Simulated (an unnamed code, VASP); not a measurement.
# Zn2Ga2O3 in VASP and in the unnamed code

```xyz
7
Lattice="2.9737 0.0000 0.0000 -1.4869 2.5753 0.0000 0.0000 0.0000 13.9525" Properties=species:S:1:pos:R:3 pbc="T T T"
Zn    0.0000    1.7169    5.8162
Zn    1.4869    0.8584    8.1363
Ga    0.0000    1.7169    1.4218
Ga    1.4869    0.8584   12.5307
O     1.4869    0.8584    2.2049
O     0.0000    1.7169   11.7476
O     0.0000    0.0000    0.0000
```

Alike in both runs: functional PBE; k mesh 12 × 12 × 4; occupations gaussian, width 0.1 eV; no spin polarisation.

The unnamed code relaxed the structure, and its values are those at the end. VASP's run is a single point on that final structure, the one shown.

|  | VASP | unnamed code |
| --- | --- | --- |
| version | VASP 6.6.1 | unnamed code |
| potentials or method | VASP PAW PBE potentials, release 64 (Zn, Ga_d, O) | scalar-relativistic, plane waves, PAW |
| plane-wave cutoff (eV) | 520 | 420 |
| valence electrons in the cell | 68 | 68 |

The unnamed code gave:

* gap on the k mesh at the Fermi level (eV): none
* pressure (GPa): 0.0
* rms of the force components (eV/Å): 0.000

Estimate VASP's values.

gap on the k mesh at the Fermi level (eV): none; pressure (GPa): 0.5; rms of the force components (eV/Å): 0.014.

A gap of «none» marks a metal or a gap that the smearing closes.

Cost of the runs:

- unnamed code: 207 s of wall time on 1 thread of an Intel Xeon at 2.7 GHz, started by `dft run input.yaml --threads 1 --pin off --max-ram 2560MiB --backend cpu --events-out ev --progress --plain --runs-dir out`.

Each run was timed once on a host shared with other jobs, which can slow it. The unnamed code's time covers its whole relaxation, of 12 steps. The unnamed code was a development build.
